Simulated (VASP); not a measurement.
# NaCl (Fm-3m) in VASP: single point with PBE

Aim: the single point of NaCl with PBE.

Program: VASP 6.6.1. These are calculated values, not measurements. Logs are shortened: lines on timing, memory, paths and dates and some standing lists are left out, and cuts for length are marked.

## Step 1: The cell of the first run

The structure is cubic, space group Fm-3m (No. 225). The conventional cell has a = 5.695 Å, b = 5.695 Å, c = 5.695 Å, α = 90.00°, β = 90.00°, γ = 90.00°. Na (site symmetry m-3m) has 6 Cl at 2.85 Å within 3.8 Å. Cl (site symmetry m-3m) has 6 Na at 2.85 Å within 3.8 Å.

## Step 2: Single point, PBE

File INCAR:

```
SYSTEM = NaCl
PREC = Accurate ; ENCUT = 500
EDIFF = 1E-6 ; ISMEAR = 0
SIGMA = 0.02 ; LREAL = .False.
LASPH = .True. ; NELM = 120
ALGO = Normal ; ISIF = 2
LWAVE = .False. ; LCHARG = .True.
GGA = PE ; LELF = .True.
LVHAR = .True. ; NBANDS = 14
GGA_COMPAT = .False.
```

File KPOINTS:

```
regular mesh
0
Gamma
  8 8 8
  0 0 0
```

File POSCAR:

```
NaCl
1.0
    0.0000000000      2.8476698775      2.8476698775
    2.8476698775      0.0000000000      2.8476698775
    2.8476698775      2.8476698775      0.0000000000
Na Cl
1 1
Direct
    0.0000000000      0.0000000000      0.0000000000
    0.5000000000      0.5000000000      0.5000000000
```

Potentials or basis: VASP PAW PBE potentials, release 64 (Na_pv, Cl).

On the command line:

```
$ cat potpaw_PBE.64/Na_pv/POTCAR potpaw_PBE.64/Cl/POTCAR > POTCAR
$ mpirun -np 1 vasp_std > vasp.out
```

OUTCAR:

```text
SYSTEM = NaCl
   PREC = Accurate
   ENCUT = 500
   EDIFF = 1E-6
   ISMEAR = 0
   LREAL = .False.
   LASPH = .True.
   NELM = 120
   ISIF = 2
   GGA = PE

 ion  position               nearest neighbor table
   1  0.000  0.000  0.000-
   2  0.500  0.500  0.500-

  LATTYP: Found a face centered cubic cell.
 ALAT       =     5.6953397550

  Lattice vectors:

 A1 = (   0.0000000000,   2.8476698775,   2.8476698775)
 A2 = (   2.8476698775,   0.0000000000,   2.8476698775)
 A3 = (   2.8476698775,   2.8476698775,   0.0000000000)

Analysis of symmetry for initial positions (statically):
=====================================================================
 Subroutine PRICEL returns:
 Original cell was already a primitive cell.

 Routine SETGRP: Setting up the symmetry group for a
 face centered cubic supercell.

 Subroutine GETGRP returns: Found 48 space group operations
 (whereof 48 operations were pure point group operations)
 out of a pool of 48 trial point group operations.

The static configuration has the point symmetry O_h .

Analysis of symmetry for dynamics (positions and initial velocities):
=====================================================================
 Subroutine PRICEL returns:
 Original cell was already a primitive cell.

 Routine SETGRP: Setting up the symmetry group for a
 face centered cubic supercell.

 Subroutine GETGRP returns: Found 48 space group operations
 (whereof 48 operations were pure point group operations)
 out of a pool of 48 trial point group operations.

The dynamic configuration has the point symmetry O_h .

 Subroutine INISYM returns: Found 48 space group operations
 (whereof 48 operations are pure point group operations),
 and found     1 'primitive' translations

----------------------------------------------------------------------------------------

                                     Primitive cell

  volume of cell :      46.1848

  direct lattice vectors                    reciprocal lattice vectors
     0.000000000  2.847669878  2.847669878    -0.175582150  0.175582150  0.175582150
     2.847669878  0.000000000  2.847669878     0.175582150 -0.175582150  0.175582150
     2.847669878  2.847669878  0.000000000     0.175582150  0.175582150 -0.175582150

  length of vectors
     4.027213362  4.027213362  4.027213362     0.304117205  0.304117205  0.304117205

  position of ions in fractional coordinates (direct lattice)
     0.000000000  0.000000000  0.000000000
     0.500000000  0.500000000  0.500000000

  ion indices of the primitive-cell ions
   primitive index   ion index
                 1           1
                 2           2

----------------------------------------------------------------------------------------

 KPOINTS: regular mesh

Automatic generation of k-mesh.
 Grid dimensions read from file:
 generate k-points for:    8    8    8

 Generating k-lattice:

  Cartesian coordinates                     Fractional coordinates (reciprocal lattice)
    -0.021947769  0.021947769  0.021947769     0.125000000  0.000000000  0.000000000
     0.021947769 -0.021947769  0.021947769     0.000000000  0.125000000  0.000000000
     0.021947769  0.021947769 -0.021947769     0.000000000  0.000000000  0.125000000

  Length of vectors
     0.038014651  0.038014651  0.038014651

  Shift w.r.t. Gamma in fractional coordinates (k-lattice)
     0.000000000  0.000000000  0.000000000

 Subroutine IBZKPT returns following result:
 ===========================================

 Found     29 irreducible k-points:

 Following reciprocal coordinates:
            Coordinates               Weight
  0.000000  0.000000  0.000000      1.000000
  0.125000  0.000000  0.000000      8.000000
  0.250000  0.000000  0.000000      8.000000
  0.375000  0.000000  0.000000      8.000000
  0.500000  0.000000  0.000000      4.000000
  0.125000  0.125000  0.000000      6.000000
[... 16 lines left out ...]
  0.500000  0.250000  0.125000     48.000000
 -0.375000  0.250000  0.125000     24.000000
 [... further k-points ...]
   k-points           NKPTS =     29   k-points in BZ     NKDIM =     29   number of bands    NBANDS=     14
   number of dos      NEDOS =    301   number of ions     NIONS =      2
   total plane-waves  NPLWV =  27000
   dimension x,y,z NGX =    30 NGY =   30 NGZ =   30
   dimension x,y,z NGXF=    60 NGYF=   60 NGZF=   60
   ions per type =               1   1
   NGX,Y,Z   is equivalent  to a cutoff of  12.38, 12.38, 12.38 a.u.
   NGXF,Y,Z  is equivalent  to a cutoff of  24.77, 24.77, 24.77 a.u.
 SYSTEM =  NaCl
   PREC   = accura    normal or accurate (medium, high low for compatibility)
   ISTART =      0    job   : 0-new  1-cont  2-samecut
   ICHARG =      2    charge: 1-file 2-atom 10-const
   ISPIN  =      1    spin polarized calculation?
   LNONCOLLINEAR =      F non collinear calculations
   LSORBIT =      F    spin-orbit coupling
   LASPH  =      T    aspherical Exc in radial PAW
   ENCUT  =  500.0 eV  36.75 Ry    6.06 a.u.   7.34  7.34  7.34*2*pi/ulx,y,z
   NELM   =    120;   NELMIN=  2; NELMDL= -5     # of ELM steps
   EDIFF  = 0.1E-05   stopping-criterion for ELM
   LREAL  =      F    real-space projection
   EDIFFG = 0.1E-04   stopping-criterion for IOM
   NSW    =      0    number of steps for IOM
   IBRION =     -1    ionic relax: 0-MD 1-quasi-New 2-CG
   NFREE  =      0    steps in history (QN), initial steepest desc. (CG)
   ISIF   =      2    stress and relaxation
   ISYM   =      2    0-nonsym 1-usesym 2-fastsym
   POTIM  = 0.5000    time-step for ionic-motion
   TEBEG  =    0.0;   TEEND  =   0.0 temperature during run
   PSTRESS=    0.0 pullay stress
   NELECT =      14.0000    total number of electrons
   NUPDOWN=      -1.0000    fix difference up-down
   EMIN   =  10.00;   EMAX   =-10.00  energy-range for DOS
   EFERMI =   0.00;   METHOD = LEGACY
   ISMEAR =     0;   SIGMA  =   0.02  broadening in eV -4-tet -1-fermi 0-gaus
   EFERMI_NEDOS =   21; number of points for ismear=-14 and -15
   IALGO  =     38    algorithm
   IMIX   =      4    mixing-type and parameters
     AMIX     =   0.40;   BMIX     =  1.00
     AMIX_MAG =   1.60;   BMIX_MAG =  1.00
  volume/ion in A,a.u.               =      23.09       155.84
  Fermi-wavevector in a.u.,A,eV,Ry     =   1.099726  2.078181 16.454852  1.209398
  Thomas-Fermi vector in A             =   2.236125
   LORBIT       =      0    0 simple, 1 ext, 2 COOP (PROOUT), +10 PAW based schemes
   GGA     = PE    functional components
   LHFCALC =     F    Hartree Fock is set to
   AEXX    =    0.0000 exact exchange contribution
   IVDW    =     0    specifies the selected vdW correction
   LEPSILON=     F    determine dielectric tensor
   LRPA    =     F    only Hartree local field effects (RPA)
 non-spin polarized calculation
 Gauss-broadening in eV      SIGMA  =   0.02
  energy-cutoff  :      500.00
  volume of cell :       46.18
 maximum number of plane-waves:      1211
 NGX is ok and might be reduce to    30

 number of electron      13.9999992 magnetization

 Free energy of the ion-electron system (eV)
  ---------------------------------------------------
  ext. energy  EPLUGINS =         0.00000000
  ---------------------------------------------------
  free energy    TOTEN  =        -6.77772054 eV

  energy without entropy =       -6.77772054  energy(sigma->0) =       -6.77772054

 E-fermi :  -0.7023     XC(G=0):  -8.0419

 val. band max:       -0.8973642056   @ k =   0.0000   0.0000   0.0000
 cond. band min:       4.0986449546   @ k =   0.0000   0.0000   0.0000
 fundamental gap:      4.9960091601
 Fermi energy:        -0.7023417607

 k-point     1 :       0.0000    0.0000    0.0000
  band No.  band energies     occupation
      1     -21.7744      2.00000
      2     -21.7744      2.00000
      3     -21.7744      2.00000
      4     -13.4923      2.00000
      5      -0.8974      2.00000
      6      -0.8974      2.00000
      7      -0.8974      2.00000
      8       4.0986      0.00000
      9      10.1911      0.00000
     10      10.1911      0.00000
     11      10.1911      0.00000
     12      12.3142      0.00000
     13      12.3142      0.00000
     14      13.8721      0.00000

 k-point     2 :       0.1250    0.0000    0.0000
  band No.  band energies     occupation
      1     -21.7781      2.00000
      2     -21.7747      2.00000
      3     -21.7747      2.00000
      4     -13.4492      2.00000
      5      -1.2490      2.00000
      6      -0.9355      2.00000
      7      -0.9355      2.00000
      8       4.5825      0.00000
      9       9.6455      0.00000
     10      10.3752      0.00000
     11      10.3752      0.00000
     12      12.0404      0.00000
     13      12.0404      0.00000
     14      14.7425      0.00000

 k-point     3 :       0.2500    0.0000    0.0000
  band No.  band energies     occupation
      1     -21.7871      2.00000
      2     -21.7754      2.00000
      3     -21.7754      2.00000
      4     -13.3424      2.00000
      5      -1.9443      2.00000
      6      -1.0248      2.00000
      7      -1.0248      2.00000
      8       5.5552      0.00000
      9       9.0444      0.00000
     10      10.4397      0.00000
     11      10.4397      0.00000
     12      12.2475      0.00000
     13      12.2475      0.00000
     14      14.4864      0.00000
[... 324 lines left out ...]
 k-point    23 :       0.5000    0.2500    0.1250
  band No.  band energies     occupation
      1     -21.7929      2.00000
      2     -21.7811      2.00000
      3     -21.7775      2.00000
      4     -13.1891      2.00000
      5      -2.3606      2.00000
      6      -1.5463      2.00000
      7      -1.2355      2.00000
      8       7.1512      0.00000
      9       8.5647      0.00000
     10       8.9791      0.00000
     11      10.9049      0.00000
     12      12.7064      0.00000
     13      14.9732      0.00000
     14      15.4666      0.00000

 k-point    24 :      -0.3750    0.2500    0.1250
  band No.  band energies     occupation
      1     -21.7948      2.00000
      2     -21.7815      2.00000
      3     -21.7782      2.00000
      4     -13.1541      2.00000
      5      -2.4712      2.00000
      6      -1.6198      2.00000
      7      -1.2861      2.00000
      8       7.3565      0.00000
      9       8.5107      0.00000
     10       9.2492      0.00000
     11      10.7256      0.00000
     12      13.3006      0.00000
     13      14.5218      0.00000
     14      15.5737      0.00000

 [... further k-points ...]

------------------------ aborting loop because EDIFF is reached ----------------------------------------

  FORCE on cell =-STRESS in cart. coord.  units (eV):
  Direction    XX          YY          ZZ          XY          YZ          ZX
  --------------------------------------------------------------------------------------
  -------------------------------------------------------------------------------------
  Total       -0.0124619     -0.0124619     -0.0124619     -0.0000000     -0.0000000      0.0000000
  in kB       -0.4323104     -0.4323104     -0.4323104     -0.0000000     -0.0000000      0.0000000
  external PRESSURE =      -0.4323104 kB  Pullay stress =       0.0000000 kB

 VOLUME and BASIS-vectors are now :
 -----------------------------------------------------------------------------
  energy-cutoff  :      500.00
  volume of cell :       46.18
      direct lattice vectors                 reciprocal lattice vectors
     0.000000000  2.847669878  2.847669878    -0.175582150  0.175582150  0.175582150
     2.847669878  0.000000000  2.847669878     0.175582150 -0.175582150  0.175582150
     2.847669878  2.847669878  0.000000000     0.175582150  0.175582150 -0.175582150

 POSITION                                       TOTAL-FORCE (eV/Angst)
 -----------------------------------------------------------------------------------
      0.00000      0.00000      0.00000         0.000000     -0.000000     -0.000000
      2.84767      2.84767      2.84767        -0.000000      0.000000      0.000000
 -----------------------------------------------------------------------------------
    total drift:                               -0.000000      0.000000      0.000000

  FREE ENERGIE OF THE ION-ELECTRON SYSTEM (eV)
  ---------------------------------------------------
  free  energy   TOTEN  =        -6.7777205370 eV

  energy  without entropy=       -6.7777205370  energy(sigma->0) =       -6.77772054
```

Wall time 38 s (1 thread of Intel Xeon 8481C, shared host); peak memory 0.16 GiB.

Results:

```yaml
Free_energy: -6.7777 eV
Pressure: 0.0 GPa
Band_gap_on_the_k_mesh: 5.00 eV
```
